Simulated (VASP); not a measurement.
A run of VASP 6.6.1 is set up as follows.

File INCAR:

```
SYSTEM = V
ALGO     = Normal         ! electronic algorithm
EDIFF    = 1E-7           ! SCF threshold, eV
ENCUT    = 520            ! plane-wave cutoff, eV
GGA      = PE             ! functional
ISIF     = 2              ! what is computed and relaxed
ISMEAR   = 0              ! smearing method
LASPH    = .True.         ! aspherical terms in the spheres
LCHARG   = .False.        ! write CHGCAR
LREAL    = Auto         
LWAVE    = .False.        ! write WAVECAR
NBANDS   = 124            ! bands
NELM     = 60             ! most SCF steps
PREC     = Accurate       ! precision mode
SIGMA    = 0.15           ! smearing width, eV
```

KPOINTS

```
k-points
0
Gamma
  3 3 3
  0 0 0
```

The input POSCAR:

```
V
1.0
    6.0400000000      0.0000000000      0.0000000000
    0.0000000000      6.0400000000      0.0000000000
    0.0000000000      0.0000000000      6.0400000000
V
17
Direct
    0.0129140728      0.0022384106      0.0063013245
    0.5081913907      0.0016364238      0.0089680464
    0.0193016556      0.5151688742     -0.0035677152
    0.0216134106      0.0017283113      0.5045415563
    0.2708243377      0.2489516556      0.2530495033
    0.5051665563      0.5103099338      0.0012175497
    0.4046509934     -0.0815120861      0.5459897351
    0.8021321192      0.3052496689      0.1950804636
    0.0026905629      0.4916211921      0.5034932119
    0.2420791391      0.7328592715      0.2386811258
    0.2708498344      0.2520653974      0.7571132450
    0.5096799669      0.5039716887      0.5027519868
    0.7511210265      0.7517206954      0.2537650662
    0.7720973510      0.2665463576      0.7837087748
    0.2333988411      0.7222781457      0.7797331126
    0.7520052980      0.7610132450      0.7504453642
    0.6637188742      0.1168034768      0.4490908940
```

Potentials or basis: VASP PAW PBE potentials, release 64 (V_sv).

Run with:

```sh
$ cat potpaw_PBE.64/V_sv/POTCAR > POTCAR
$ mpirun -np 1 vasp_std > vasp.out
```

Predict the pressure.

12.4 GPa.

What does it give for the largest force?

0.498 eV/Å.

Stress tensor (GPa, compression positive):
```
12.61  2.17 -0.97
 2.17 12.25 -1.35
-0.97 -1.35 12.35
```

Time and hardware: the PBE single point behind this (17 atoms in its input) took 14 min of wall time on one MPI rank of Intel Xeon Platinum 8559C (Emerald Rapids). The host was shared, so the time is rough.
